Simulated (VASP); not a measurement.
Set up this calculation in VASP 6.6.1, as the native input.

```
Task                   : single point
Functional             : r2SCAN
Potentials or basis    : VASP PAW PBE potentials, release 64 (Mn_pv)
Cutoff                 : 520 eV
k mesh                 : 11 × 11 × 15
Occupations            : fermi-dirac, width 0.1 eV
Spin                   : no spin polarisation
Dipole correction      : no
Further INCAR settings : ALGO = Normal; EDIFF = 1e-06; NBANDS = 26
```

Crystal: Mn.

```
Mn
1.0
     3.97602    0.00000    0.00000
    -1.98801    3.44333    0.00000
     0.00000    0.00000    2.48195
Mn
3
Direct
  0.00000 0.00000 0.00000
  0.33333 0.66667 0.50000
  0.66667 0.33333 0.50000
```

This isn't the form of Mn at room conditions, which is a 58-atom cubic cell.

One way to write it, as run:

POSCAR

```
Mn
1.0
    3.9760153509      0.0000000000      0.0000000000
   -1.9880076754      3.4433302997      0.0000000000
    0.0000000000      0.0000000000      2.4819493165
Mn
3
Direct
    0.0000000000      0.0000000000      0.0000000000
    0.3333333333      0.6666666667      0.5000000000
    0.6666666667      0.3333333333      0.5000000000
```

INCAR.step1

```
SYSTEM = Mn
PREC = Accurate
ENCUT = 520
ISMEAR = -1
SIGMA = 0.1
LREAL = .FALSE.
LASPH = .TRUE.
NELM = 60
NBANDS = 26
GGA = PE
ALGO = Normal
EDIFF = 1E-4
LWAVE = .TRUE.
LCHARG = .FALSE.
```

INCAR.step2

```
SYSTEM = Mn
PREC = Accurate
ENCUT = 520
EDIFF = 1E-6
ISMEAR = -1
SIGMA = 0.1
LREAL = .FALSE.
LASPH = .TRUE.
NELM = 60
ALGO = Normal
ISIF = 2
LWAVE = .FALSE.
LCHARG = .FALSE.
METAGGA = R2SCAN
LMIXTAU = .TRUE.
NBANDS = 26
ISTART = 1
```

KPOINTS

```
Automatic mesh
0
G
  11 11 15
  0 0 0
```

Potentials or basis: VASP PAW PBE potentials, release 64 (Mn_pv).

Run with:

```sh
$ cat potpaw_PBE.64/Mn_pv/POTCAR > POTCAR
$ cp INCAR.step1 INCAR
$ mpirun -np 1 vasp_std > vasp.out
$ cp INCAR.step2 INCAR
$ mpirun -np 1 vasp_std > vasp.out
```

Results of the run:

The pressure is -19.2 GPa. The band gap on the k mesh is zero (an odd number of electrons rules out a gap without spin polarisation).

Caveat: the cell stands under tension; the PAW data sets were made with another functional, which shifts forces and pressure a little; the run has no spin polarisation.

Run time: 10 min on 1 thread of Intel Xeon 8259CL, on a shared host, peak memory 0.21 GiB.
